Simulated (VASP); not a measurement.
Wanted: the native input for a VASP 6.6.1 run.

```
Task                   : single point
Functional             : PBE
Dispersion             : D3(BJ)
Potentials or basis    : VASP PAW PBE potentials, release 64 (Te, Pt)
Cutoff                 : 400 eV
k mesh                 : 9 × 9 × 1
Occupations            : gaussian, width 0.02 eV
Spin                   : no spin polarisation
Dipole correction      : yes
Further INCAR settings : ALGO = Normal; EDIFF = 1e-06; NBANDS = 18; NELMDL = -8
```

The structure of Te2Pt lies in POSCAR:

```
Te2Pt
1.0
    4.0800000000      0.0000000000      0.0000000000
   -2.0400000000      3.5333836474      0.0000000000
    0.0000000000      0.0000000000     31.4383923286
Te Pt
2 1
Direct
    0.6666666667      0.3333333333      0.4567566946
    0.3333333333      0.6666666667      0.5432433054
    0.0000000000      0.0000000000      0.5000000000
```

These files were run (other wordings do the same):

INCAR

```
PREC = Accurate
ENCUT = 400
EDIFF = 1E-6
ISMEAR = 0
SIGMA = 0.02
LREAL = F
LASPH = T
NELM = 120
ALGO = Normal
ISIF = 2
LWAVE = F
LCHARG = T
LDIPOL = T
IDIPOL = 3
DIPOL = 0.5 0.5 0.500
GGA = PE
IVDW = 12
LELF = T
LVHAR = T
LVACPOTAV = T
NBANDS = 18
GGA_COMPAT = F
NELMDL = -8
```

KPOINTS

```
Automatic mesh
0
Gamma
  9 9 1
```

Potentials or basis: VASP PAW PBE potentials, release 64 (Te, Pt).

Launch:

```sh
$ cat potpaw_PBE.64/Te/POTCAR potpaw_PBE.64/Pt/POTCAR > POTCAR
$ mpirun -np 1 vasp_std > vasp.out
```

Results of the run:

```yaml
Largest_force: 0.074 eV/Å
Band_gap_on_the_k_mesh: 0.81 eV (least direct gap 0.89 eV)
Dispersion_energy_per_atom: -0.330 eV
Ionisation_potential_of_the_upper_face: 4.91 eV
```

Caveat: spin-orbit coupling is left out, which moves the levels of the heavy elements.

It took 4.1 min on 1 thread of Intel Xeon 8481C, on a shared host, peak memory 0.43 GiB.
